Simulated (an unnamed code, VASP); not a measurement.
# One calculation of Te5W, two programs

```
Te W
1.0
     0.00000    4.79305    4.79305
     4.79305    0.00000    4.79305
     4.79305    4.79305    0.00000
Te W
5 1
Direct
  0.63538 0.63538 0.63538
  0.63538 0.63538 0.09387
  0.63538 0.09387 0.63538
  0.09387 0.63538 0.63538
  0.25000 0.25000 0.25000
  0.50000 0.50000 0.50000
```

Alike in both runs: task relaxation of cell and atoms; functional PBE; k mesh 4 × 4 × 4; occupations gaussian, width 0.1 eV; no spin polarisation.

```csv
,VASP,unnamed code
version,VASP 6.6.1,unnamed code
potentials or method,"VASP PAW PBE potentials, release 64 (Te, W_sv), cutoff 500 eV","scalar-relativistic, plane waves, PAW"
valence electrons in the cell,44,94
```

```csv
,VASP,unnamed code,unnamed code less VASP
"gap on the k mesh at the Fermi level, each at its own relaxed structure (eV)",none,none,-
relaxed volume (Å³/atom),50.51,49.93,-0.581
relaxed cell length with the largest relative difference (Å),7.539,7.510,-0.0290
```

A gap of «none» marks a metal or a gap that the smearing closes. VASP's potentials hold 44 valence electrons a cell and the unnamed code's 94, so a difference there can come from the potentials and not from the codes.

Spin-orbit coupling is off throughout. Noted on VASP's run: the volume moved by over 15 %.

How long it took:

- unnamed code: 59 s of wall time on 1 thread of an Arm Neoverse V2, started by `dft run input.yaml --threads 1 --pin off --max-ram 2560MiB --backend cpu --events-out ev --progress --plain --runs-dir out`.

Each run was timed once on a shared host, so it is rough. The unnamed code's time covers its whole relaxation, of 7 steps. The unnamed code was a development build.
